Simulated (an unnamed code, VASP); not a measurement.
## O in VASP and in the unnamed code

```
O
1.0
     0.45691   -1.66242    3.64705
     0.00000   -3.32483    0.00000
     5.70281    0.00000    0.00000
O
4
Direct
  0.15557 0.92221 0.94767
  0.15557 0.42221 0.44767
  0.84443 0.57779 0.55233
  0.84443 0.07779 0.05233
```

Alike in both runs: task single point; functional PBE; k mesh 8 × 8 × 5; occupations fermi-dirac, width 0.05 eV; collinear spin.

```csv
,VASP,unnamed code
version,VASP 6.6.1,unnamed code
potentials or method,"VASP PAW PBE potentials, release 64 (O)","PAW with the unnamed code's default frozen-core files, scalar-relativistic"
plane-wave cutoff (eV),520,420
valence electrons in the cell,24,24
```

```tsv
	VASP	unnamed code	unnamed code less VASP
pressure (GPa)	-0.2	-2.1	-1.85
traceless stress, the component that is largest in VASP (GPa)	-2.99	-0.91	+2.074
rms of the force components (eV/Å)	0.494	0.185	-0.3090
net moment per atom (μB)	0.00	0.00	0.000
```

Atom by atom the forces differ by 0.645 eV/Å (rms over components). The functional is the same, so the differences come from potentials, cutoffs and numerics. The unnamed code's warnings: seeded moment not kept.

Noted on VASP's run: the standard files for N, O and F lose accuracy on very short bonds.

Cost of the runs:

- unnamed code: 5.8 s of wall time on 2 threads of an Arm Neoverse V2, started by `dft run input.yaml --threads 2 --pin off --max-ram 6144MiB --backend cpu --events-out ev --progress --plain --runs-dir out`.

Each time is that of a single run on a host shared with other jobs, which can slow it. A time includes anything else that the run computed. The unnamed code was a development build. These times show the scale of the cost.
